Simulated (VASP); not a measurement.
Runs of VASP 6.6.1 on BN. The structure is that of space group P6_3/mmc (No. 194), or close to it. The cells are those of the table. 

| task | cell | k mesh | gap on the mesh (eV) | pressure (GPa) |
| --- | --- | --- | --- | --- |
| relaxation of cell and atoms | relaxed to 12.5 GPa from a = 2.485, b = 2.485, c = 5.568 Å, angles 90.0, 90.0, 120.0°, 4 atoms | 12 × 12 × 4 | 4.01 | 12.5 |
| single point | a = 2.507, b = 2.507, c = 6.550 Å, angles 90.0, 90.0, 120.0°, 4 atoms | 18 × 18 × 6 | 4.21 | -0.1 |
| single point | a = 2.468, b = 2.468, c = 5.166 Å, angles 90.0, 90.0, 120.0°, 4 atoms | 18 × 18 × 6 | (a) | 24.9 |
| single point | a = 2.492, b = 2.492, c = 5.814 Å, angles 90.0, 90.0, 120.0°, 4 atoms | 18 × 18 × 6 | (b) | 7.4 |
| single point | a = 2.476, b = 2.476, c = 5.341 Å, angles 90.0, 90.0, 120.0°, 4 atoms | 18 × 18 × 6 | (c) | 18.6 |

Alike in all rows: level PBE+D4; potentials or basis VASP PAW PBE potentials, release 64 (B, N); no spin polarisation; cutoff (eV) 600; smearing gaussian 0.02 eV.

Q: Fill in the values left out.

A: (a) 3.89; (b) 4.03; (c) 3.96.

Caveats: the cell stands under pressure (at least some runs); the cell is relaxed towards a set pressure, so the run minimises the enthalpy, not the energy (at least some runs).

A k mesh can miss the band edges.

Wall time of the runs with 4 atoms in the input: PBE+D4 single point (4 runs), 72 s to 1.7 min each; PBE+D4 cell relaxation, 1.9 min. They ran on one MPI rank of Intel Xeon (Emerald Rapids) or Intel Xeon 8481C. Launch command: `mpirun -np 1 vasp_std > vasp.out`. Each time covers all that its run computed. The hosts were shared with other jobs.
